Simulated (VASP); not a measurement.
Crystal: SiO2.

```xyz
24
Lattice="7.1600 0.0000 0.0000 0.0000 7.1600 0.0000 0.0000 0.0000 7.1600" Properties=species:S:1:pos:R:3 pbc="T T T"
Si    1.8258    1.8258    1.8258
Si    1.7542    5.3342    5.4058
Si    5.4058    1.7542    5.3342
Si    5.3342    5.4058    1.7542
Si    7.1027    7.1027    7.1027
Si    3.6373    0.0573    3.5227
Si    3.5227    3.6373    0.0573
Si    0.0573    3.5227    3.6373
O     0.8950    0.8950    0.8950
O     2.6850    6.2650    4.4750
O     4.4750    2.6850    6.2650
O     6.2650    4.4750    2.6850
O     4.7256    4.7256    0.4439
O     6.0144    2.4344    4.0239
O     1.1456    6.0144    6.7161
O     2.4344    1.1456    3.1361
O     0.4439    4.7256    4.7256
O     4.0239    6.0144    2.4344
O     6.7161    1.1456    6.0144
O     3.1361    2.4344    1.1456
O     4.7256    0.4439    4.7256
O     2.4344    4.0239    6.0144
O     6.0144    6.7161    1.1456
O     1.1456    3.1361    2.4344
```

```yaml
Program: VASP 6.6.1
Task: relaxation of the atoms
Functional: PBE
Potentials_or_basis: VASP PAW PBE potentials, release 64 (Si, O)
Cutoff: 520 eV
k_mesh: 3 × 3 × 3
Occupations: fermi-dirac, width 0.02 eV
Spin: no spin polarisation
```

At the start: pressure 3.3 GPa; volume 15.29 Å³/atom.

How do energy, volume and symmetry change on relaxing?

Over 30 steps the energy falls by 229.5 meV/atom at a fixed cell; space group P2_13 (No. 198, to 0.1 Å) before and after.

The path:
| step | energy change (eV) | largest force (eV/Å) | pressure (GPa) |
| --- | --- | --- | --- |
| 1 | 0.0000 | 3.5049 | 3.27 |
| 2 | 2.0616 | 13.2232 | 12.60 |
| 3 | -1.9208 | 3.9518 | 4.72 |
| 4 | -4.1238 | 4.0091 | 8.94 |
| 5 | -4.1590 | 4.5532 | 9.56 |
| 6 | -4.3893 | 3.4119 | 10.76 |
| 7 | -4.8180 | 0.4962 | 9.88 |
| 8 | -4.8798 | 0.4320 | 9.50 |
| 9 | -4.9743 | 0.9657 | 8.37 |
| 10 | -4.9979 | 0.9354 | 8.22 |
| 11 | -5.0650 | 0.8406 | 7.76 |
| 12 | -5.1833 | 0.6541 | 6.80 |
| 13 | -5.3475 | 0.4077 | 4.92 |
| 14 | -5.3617 | 1.2060 | 1.03 |
| 15 | -5.4093 | 0.6863 | 2.89 |
| 16 | -5.4646 | 0.4256 | 1.56 |
| 17 | -5.4723 | 0.3683 | 0.79 |
| 18 | -5.4853 | 0.1918 | 0.65 |
| 19 | -5.4880 | 0.2039 | 0.56 |
| 20 | -5.4960 | 0.1438 | 0.42 |
| 21 | -5.5057 | 0.0804 | 0.08 |
| 22 | -5.5062 | 0.0319 | 0.09 |
| 23 | -5.5062 | 0.0380 | 0.09 |
| 24 | -5.5067 | 0.0307 | 0.14 |
| 25 | -5.5074 | 0.0631 | 0.27 |
| 26 | -5.5077 | 0.0344 | 0.31 |
| 27 | -5.5079 | 0.0215 | 0.35 |
| 28 | -5.5078 | 0.0687 | 0.44 |
| 29 | -5.5079 | 0.0204 | 0.38 |
| 30 | -5.5080 | 0.0192 | 0.40 |

Final structure:
```
Si O
1.0
     7.16000    0.00000    0.00000
     0.00000    7.16000    0.00000
     0.00000    0.00000    7.16000
Si O
8 16
Direct
  0.28129 0.28129 0.28129
  0.21871 0.71871 0.78129
  0.78129 0.21871 0.71871
  0.71871 0.78129 0.21871
  0.02079 0.02079 0.02079
  0.47921 0.97921 0.52079
  0.52079 0.47921 0.97921
  0.97921 0.52079 0.47921
  0.15093 0.15093 0.15093
  0.34907 0.84907 0.65093
  0.65093 0.34907 0.84907
  0.84907 0.65093 0.34907
  0.63946 0.66235 0.04233
  0.86054 0.33765 0.54233
  0.13946 0.83765 0.95767
  0.36054 0.16235 0.45767
  0.04233 0.63946 0.66235
  0.54233 0.86054 0.33765
  0.95767 0.13946 0.83765
  0.45767 0.36054 0.16235
  0.66235 0.04233 0.63946
  0.33765 0.54233 0.86054
  0.83765 0.95767 0.13946
  0.16235 0.45767 0.36054
```

Timing: the PBE relaxation behind this (24 atoms in its input) took 56 min of wall time on one MPI rank of virtual AMD Turin. The command was `mpirun -np 1 vasp_std > vasp.out`. The host was shared with other jobs.
